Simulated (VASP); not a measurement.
# EuNbTe4 (F-43m) in VASP: single point with PBE

Aim: the single point of EuNbTe4 with PBE.

All numbers are computed with VASP 6.6.1; they aren't measurements. Logs are shortened: lines on timing, memory, paths and dates and some standing lists are left out, and cuts for length are marked.

## (1) The cell of the first run

It takes space group F-43m (No. 216, cubic). Conventional cell: a = 9.031 Å, b = 9.031 Å, c = 9.031 Å, α = 90.00°, β = 90.00°, γ = 90.00°. Eu (site symmetry -43m) has 12 Te at 3.75 Å and 4 Nb at 3.91 Å within 4.9 Å. Nb (site symmetry -43m) has 12 Te at 3.74 Å and 4 Eu at 3.91 Å within 4.9 Å. Within 4.2 Å of Te (site symmetry 3m) lie 6 Te at 3.18 to 3.21 Å and 3 Nb at 3.74 Å and 3 Eu at 3.75 Å.

The cell was generated, and may not be a known phase.

## (2) Single point, PBE, collinear spin

INCAR

```
SYSTEM = EuNbTe4
PREC = Accurate
ENCUT = 520
EDIFF = 1E-6
ISMEAR = 0
SIGMA = 0.1
LREAL = .FALSE.
LASPH = .TRUE.
NELM = 150
ALGO = Normal
ISIF = 2
LWAVE = .FALSE.
LCHARG = .TRUE.
ISPIN = 2
MAGMOM = 7.75 3.34 -0.12 -0.12 -0.12 -0.12
LORBIT = 11
LMAXMIX = 6
GGA = PE
LELF = .TRUE.
LVHAR = .TRUE.
NBANDS = 40
```

KPOINTS

```
regular mesh
0
G
  8 8 8
  0 0 0
```

POSCAR

```
EuNbTe4
1.0
    0.0000000000      4.5156101852      4.5156101852
    4.5156101852      0.0000000000      4.5156101852
    4.5156101852      4.5156101852      0.0000000000
Eu Nb Te
1 1 4
Direct
    0.7500000000      0.7500000000      0.7500000000
    0.0000000000      0.0000000000      0.0000000000
    0.3744516144      0.3744516144      0.8766451568
    0.8766451568      0.3744516144      0.3744516144
    0.3744516144      0.3744516144      0.3744516144
    0.3744516144      0.8766451568      0.3744516144
```

Potentials or basis: VASP PAW PBE potentials, release 64 (Eu, Nb_sv, Te).

Command:

```console
$ cat potpaw_PBE.64/Eu/POTCAR potpaw_PBE.64/Nb_sv/POTCAR potpaw_PBE.64/Te/POTCAR > POTCAR
$ mpirun -np 1 vasp_std > vasp.out
```

OUTCAR:

```text
SYSTEM = EuNbTe4
   PREC = Accurate
   ENCUT = 520
   EDIFF = 1E-6
   ISMEAR = 0
   LREAL = .FALSE.
   LASPH = .TRUE.
   NELM = 150
   ISIF = 2
   ISPIN = 2
   LORBIT = 11
   GGA = PE

 ion  position               nearest neighbor table
   1  0.750  0.750  0.750-
   2  0.000  0.000  0.000-
   3  0.374  0.374  0.877-   4 3.18   5 3.18   6 3.18   6 3.21   4 3.21   5 3.21
   4  0.877  0.374  0.374-   3 3.18   5 3.18   6 3.18   6 3.21   3 3.21   5 3.21
   5  0.374  0.374  0.374-   3 3.18   4 3.18   6 3.18   4 3.21   6 3.21   3 3.21
   6  0.374  0.877  0.374-   3 3.18   4 3.18   5 3.18   4 3.21   3 3.21   5 3.21

  LATTYP: Found a face centered cubic cell.
 ALAT       =     9.0312203704

  Lattice vectors:

 A1 = (   0.0000000000,   4.5156101852,   4.5156101852)
 A2 = (   4.5156101852,   0.0000000000,   4.5156101852)
 A3 = (   4.5156101852,   4.5156101852,   0.0000000000)

Analysis of symmetry for initial positions (statically):
=====================================================================
 Subroutine PRICEL returns:
 Original cell was already a primitive cell.

 Routine SETGRP: Setting up the symmetry group for a
 face centered cubic supercell.

 Subroutine GETGRP returns: Found 24 space group operations
 (whereof 24 operations were pure point group operations)
 out of a pool of 48 trial point group operations.

The static configuration has the point symmetry T_d .

Analysis of symmetry for dynamics (positions and initial velocities):
=====================================================================
 Subroutine PRICEL returns:
 Original cell was already a primitive cell.

 Routine SETGRP: Setting up the symmetry group for a
 face centered cubic supercell.

 Subroutine GETGRP returns: Found 24 space group operations
 (whereof 24 operations were pure point group operations)
 out of a pool of 48 trial point group operations.

The dynamic configuration has the point symmetry T_d .

Analysis of structural, dynamic, and magnetic symmetry:
=====================================================================
 Subroutine PRICEL returns:
 Original cell was already a primitive cell.

 Routine SETGRP: Setting up the symmetry group for a
 face centered cubic supercell.

 Subroutine GETGRP returns: Found 24 space group operations
 (whereof 24 operations were pure point group operations)
 out of a pool of 48 trial point group operations.

The overall configuration has the point symmetry T_d .

 Subroutine INISYM returns: Found 24 space group operations
 (whereof 24 operations are pure point group operations),
 and found     1 'primitive' translations

----------------------------------------------------------------------------------------

                                     Primitive cell

  volume of cell :     184.1532

  direct lattice vectors                    reciprocal lattice vectors
     0.000000000  4.515610185  4.515610185    -0.110727007  0.110727007  0.110727007
     4.515610185  0.000000000  4.515610185     0.110727007 -0.110727007  0.110727007
     4.515610185  4.515610185  0.000000000     0.110727007  0.110727007 -0.110727007

  length of vectors
     6.386037166  6.386037166  6.386037166     0.191784802  0.191784802  0.191784802

  position of ions in fractional coordinates (direct lattice)
     0.750000000  0.750000000  0.750000000
     0.000000000  0.000000000  0.000000000
     0.374451614  0.374451614  0.876645157
     0.876645157  0.374451614  0.374451614
     0.374451614  0.374451614  0.374451614
     0.374451614  0.876645157  0.374451614

  ion indices of the primitive-cell ions
   primitive index   ion index
                 1           1
                 2           2
                 3           3
                 4           4
                 5           5
                 6           6

[... 50 lines left out ...]
  0.500000  0.250000  0.125000     48.000000
 -0.375000  0.250000  0.125000     24.000000
 [... further k-points ...]
   k-points           NKPTS =     29   k-points in BZ     NKDIM =     29   number of bands    NBANDS=     40
   number of dos      NEDOS =    301   number of ions     NIONS =      6
   total plane-waves  NPLWV = 110592
   dimension x,y,z NGX =    48 NGY =   48 NGZ =   48
   dimension x,y,z NGXF=    96 NGYF=   96 NGZF=   96
   ions per type =               1   1   4
   NGX,Y,Z   is equivalent  to a cutoff of  12.50, 12.50, 12.50 a.u.
   NGXF,Y,Z  is equivalent  to a cutoff of  24.99, 24.99, 24.99 a.u.
 SYSTEM =  EuNbTe4
   PREC   = accura    normal or accurate (medium, high low for compatibility)
   ISTART =      0    job   : 0-new  1-cont  2-samecut
   ICHARG =      2    charge: 1-file 2-atom 10-const
   ISPIN  =      2    spin polarized calculation?
   LNONCOLLINEAR =      F non collinear calculations
   LSORBIT =      F    spin-orbit coupling
   LASPH  =      T    aspherical Exc in radial PAW
   ENCUT  =  520.0 eV  38.22 Ry    6.18 a.u.  11.87 11.87 11.87*2*pi/ulx,y,z
   NELM   =    150;   NELMIN=  2; NELMDL= -5     # of ELM steps
   EDIFF  = 0.1E-05   stopping-criterion for ELM
   LREAL  =      F    real-space projection
   EDIFFG = 0.1E-04   stopping-criterion for IOM
   NSW    =      0    number of steps for IOM
   IBRION =     -1    ionic relax: 0-MD 1-quasi-New 2-CG
   NFREE  =      0    steps in history (QN), initial steepest desc. (CG)
   ISIF   =      2    stress and relaxation
   ISYM   =      2    0-nonsym 1-usesym 2-fastsym
   POTIM  = 0.5000    time-step for ionic-motion
   TEBEG  =    0.0;   TEEND  =   0.0 temperature during run
   PSTRESS=    0.0 pullay stress
   NELECT =      54.0000    total number of electrons
   NUPDOWN=      -1.0000    fix difference up-down
   EMIN   =  10.00;   EMAX   =-10.00  energy-range for DOS
   EFERMI =   0.00;   METHOD = LEGACY
   ISMEAR =     0;   SIGMA  =   0.10  broadening in eV -4-tet -1-fermi 0-gaus
   EFERMI_NEDOS =   21; number of points for ismear=-14 and -15
   IALGO  =     38    algorithm
   IMIX   =      4    mixing-type and parameters
     AMIX     =   0.40;   BMIX     =  1.00
     AMIX_MAG =   1.60;   BMIX_MAG =  1.00
  volume/ion in A,a.u.               =      30.69       207.12
  Fermi-wavevector in a.u.,A,eV,Ry     =   1.087626  2.055315 16.094749  1.182931
  Thomas-Fermi vector in A             =   2.223790
   LORBIT       =     11    0 simple, 1 ext, 2 COOP (PROOUT), +10 PAW based schemes
   GGA     = PE    functional components
   LHFCALC =     F    Hartree Fock is set to
   AEXX    =    0.0000 exact exchange contribution
   IVDW    =     0    specifies the selected vdW correction
   LEPSILON=     F    determine dielectric tensor
   LRPA    =     F    only Hartree local field effects (RPA)
 spin polarized calculation
 Gauss-broadening in eV      SIGMA  =   0.10
  energy-cutoff  :      520.00
  volume of cell :      184.15
 maximum number of plane-waves:      4988
   NGX = 23   NGY = 23   NGZ = 23

 number of electron      54.0000008 magnetization       8.7642438

 number of electron      54.0000005 magnetization      11.1357249

 Free energy of the ion-electron system (eV)
  ---------------------------------------------------
  ext. energy  EPLUGINS =         0.00000000
  ---------------------------------------------------
  free energy    TOTEN  =       -31.57545239 eV

  energy without entropy =      -31.54669237  energy(sigma->0) =      -31.56107238

 E-fermi :   6.8391     XC(G=0):  -9.7060

 val. band max:        6.8366306309   @ k =  -0.3750   0.2500   0.1250
 cond. band min:       6.8440342651   @ k =   0.5000   0.2500   0.0000
 fundamental gap:      0.0074036342
 Fermi energy:         6.8391426084

 spin component 1

 k-point     1 :       0.0000    0.0000    0.0000
  band No.  band energies     occupation
      1     -49.0162      1.00000
      2     -35.0323      1.00000
      3     -25.2026      1.00000
      4     -25.2026      1.00000
      5     -25.2026      1.00000
      6     -13.8258      1.00000
[... 997 lines left out ...]
     38       8.8341      0.00000
     39       9.0334      0.00000

 [... further k-points ...]

 spin component 2

 k-point     1 :       0.0000    0.0000    0.0000
  band No.  band energies     occupation
      1     -47.3512      1.00000
      2     -31.8632      1.00000
      3     -23.2929      1.00000
      4     -23.2929      1.00000
      5     -23.2929      1.00000
      6     -11.4905      1.00000
[... 997 lines left out ...]
     38      11.1154      0.00000
     39      11.1403      0.00000

 [... further k-points ...]

 [bands above 39 left out]

------------------------ aborting loop because EDIFF is reached ----------------------------------------

  FORCE on cell =-STRESS in cart. coord.  units (eV):
  Direction    XX          YY          ZZ          XY          YZ          ZX
  --------------------------------------------------------------------------------------
  -------------------------------------------------------------------------------------
  Total       -0.1359194     -0.1359194     -0.1359194      0.0000000     -0.0000000      0.0000000
  in kB       -1.1825311     -1.1825311     -1.1825311      0.0000000     -0.0000000      0.0000000
  external PRESSURE =      -1.1825311 kB  Pullay stress =       0.0000000 kB

 VOLUME and BASIS-vectors are now :
 -----------------------------------------------------------------------------
  energy-cutoff  :      520.00
  volume of cell :      184.15
      direct lattice vectors                 reciprocal lattice vectors
     0.000000000  4.515610185  4.515610185    -0.110727007  0.110727007  0.110727007
     4.515610185  0.000000000  4.515610185     0.110727007 -0.110727007  0.110727007
     4.515610185  4.515610185  0.000000000     0.110727007  0.110727007 -0.110727007

 POSITION                                       TOTAL-FORCE (eV/Angst)
 -----------------------------------------------------------------------------------
      6.77342      6.77342      6.77342         0.000000      0.000000      0.000000
      0.00000      0.00000      0.00000         0.000000      0.000000      0.000000
      5.64947      5.64947      3.38176        -0.001619     -0.001619      0.001619
      3.38176      5.64947      5.64947         0.001619     -0.001619     -0.001619
      3.38176      3.38176      3.38176         0.001619      0.001619      0.001619
      5.64947      3.38176      5.64947        -0.001619      0.001619     -0.001619
 -----------------------------------------------------------------------------------
    total drift:                                0.000000      0.000000     -0.000000

  FREE ENERGIE OF THE ION-ELECTRON SYSTEM (eV)
  ---------------------------------------------------
  free  energy   TOTEN  =       -31.5754523946 eV

  energy  without entropy=      -31.5466923716  energy(sigma->0) =      -31.56107238

 total charge

# of ion       s       p       d       f       tot
--------------------------------------------------
    1        2.028   5.729   0.257   6.700  14.715
    2        2.118   5.889   2.587   0.000  10.594
    3        1.442   1.806   0.057   0.000   3.305
    4        1.442   1.806   0.057   0.000   3.305
    5        1.442   1.806   0.057   0.000   3.305
    6        1.442   1.806   0.057   0.000   3.305
--------------------------------------------------
tot          9.915  18.843   3.071   6.700  38.529

 magnetization (x)

# of ion       s       p       d       f       tot
--------------------------------------------------
    1       -0.000  -0.105   0.134   6.685   6.714
    2        0.086   0.022   2.378   0.000   2.486
    3        0.005  -0.058   0.008   0.000  -0.045
    4        0.005  -0.058   0.008   0.000  -0.045
    5        0.005  -0.058   0.008   0.000  -0.045
    6        0.005  -0.058   0.008   0.000  -0.045
--------------------------------------------------
tot          0.104  -0.315   2.546   6.685   9.020
```

It took 45 min on 1 thread of Intel Xeon 8259CL, shared host; peak memory 0.66 GiB.

What came out:

- Free energy: -31.5755 eV
- Pressure: -0.1 GPa
- Net moment: 11.14 μB per cell
- Site moments: Eu +6.71; Nb +2.49; Te -0.04 μB
- Valence electrons inside the program's atomic spheres: Eu 14.71; Nb 10.59; Te 3.31

Forces in eV/Å, atoms in the order of the input:
```
Eu   0.000  0.000  0.000
Nb   0.000  0.000  0.000
Te  -0.002 -0.002  0.002
Te   0.002 -0.002 -0.002
Te   0.002  0.002  0.002
Te  -0.002  0.002 -0.002
```

Levels at points of the mesh, in eV from the Fermi level:
Spin up:
| k point | band 31 | band 32 | band 33 | band 34 | band 35 | band 36 |
| --- | --- | --- | --- | --- | --- | --- |
| (0.00, 0.00, 0.00) | 0.14 | 1.02 | 1.02 | 1.02 | 1.22 | 1.22 |
| (0.50, 0.00, 0.00) | -0.34 | -0.15 | -0.01 | -0.01 | 1.09 | 1.49 |
| (0.50, 0.50, 0.00) | -0.50 | -0.48 | -0.26 | 0.52 | 1.11 | 1.36 |
Spin down:
```tsv
k point	band 19	band 20	band 21	band 22	band 23	band 24	band 25	band 26
(0.00, 0.00, 0.00)	-0.69	0.87	0.87	0.87	1.36	1.36	1.36	1.90
(0.50, 0.00, 0.00)	-2.44	-2.44	-2.39	0.04	0.96	1.28	1.28	1.43
(0.50, 0.50, 0.00)	-2.48	-2.47	-2.47	-2.41	1.11	1.11	1.45	1.64
```

Caveat: spin-orbit coupling is left out, which moves the levels of the heavy elements; a cell with one magnetic atom can't hold antiferromagnetic order, which such compounds often take; semilocal functionals describe open f shells poorly, which spoils levels, moments and volumes.
